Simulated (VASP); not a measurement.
Input of a VASP 6.6.1 run:

File INCAR:

```
PREC = Accurate
ENCUT = 700
EDIFF = 1E-6
ISMEAR = 0
SIGMA = 0.1
LREAL = False
LASPH = True
NELM = 120
ALGO = Normal
ISIF = 2
LWAVE = False
LCHARG = False
GGA = PE
NBANDS = 13
GGA_COMPAT = False
```

Contents of KPOINTS:

```
Automatic mesh
0
Gamma
  9 9 8
```

POSCAR

```
Cr
1.0
    2.4973049706      0.0000000000      0.0000000000
   -1.2486524853      2.1627295455      0.0000000000
    0.0000000000      0.0000000000      2.2877652940
Cr
1
Direct
    0.0000000000      0.0000000000      0.0000000000
```

Potentials or basis: VASP PAW PBE potentials, release 64 (Cr_sv).

Run with:

```bash
$ cat potpaw_PBE.64/Cr_sv/POTCAR > POTCAR
$ mpirun -np 1 vasp_std > vasp.out
```

(1) What does it give for the pressure?

(2) Predict the band gap on the k mesh.

Results:

(1) -0.7 GPa.

(2) zero (bands 7 and 8 overlap by 0.72 eV).

Caveat: the run has no spin polarisation.

Run time: the PBE single point behind this took 5 s of wall time on one MPI rank of Intel Xeon 6975P-C (Granite Rapids). The host was shared with other jobs.
